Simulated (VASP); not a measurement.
Here is a VASP 6.6.1 calculation.

Contents of INCAR:

```
  ALGO = Normal
  EDIFF = 1E-6
  ENCUT = 600
  GGA = PE
  GGA_COMPAT = False
  ISIF = 2
  ISMEAR = -1
  LASPH = True
  LCHARG = False
  LREAL = False
  LWAVE = False
  NBANDS = 28
  NELM = 120
  PREC = Accurate
  SIGMA = 0.02
```

The input KPOINTS:

```
k-points
0
Gamma
  6 6 6
```

File POSCAR:

```
KNbO3
1.0
    3.9960000000     -0.0199800000     -0.0199800000
   -0.0199800000      3.9960000000     -0.0199800000
   -0.0203150000     -0.0203150000      4.0630000000
K Nb O
1 1 3
Direct
    0.0000000000      0.0000000000      0.0180000000
    0.5000000000      0.5000000000      0.5000000000
    0.5000000000      0.5000000000      0.0440000000
    0.5000000000      0.0000000000      0.5400000000
    0.0000000000      0.5000000000      0.5400000000
```

Potentials or basis: VASP PAW PBE potentials, release 64 (K_sv, Nb_sv, O).

Launch:

```bash
$ cat potpaw_PBE.64/K_sv/POTCAR potpaw_PBE.64/Nb_sv/POTCAR potpaw_PBE.64/O/POTCAR > POTCAR
$ mpirun -np 1 vasp_std > vasp.out
```

Estimate the band gap on the k mesh.

1.57 eV (least direct gap 2.39 eV).

Predict the pressure.

3.1 GPa.

Stress tensor (GPa, compression positive):
```
2.14 0.95 0.89
0.95 2.14 0.89
0.89 0.89 4.88
```

Caveat: the cell stands under pressure. A k mesh can miss the band edges.

Run time: the PBE single point behind this (5 atoms in its input) took 3.1 min of wall time on one MPI rank of Intel Xeon 8259CL. The host was shared, so the time is rough.
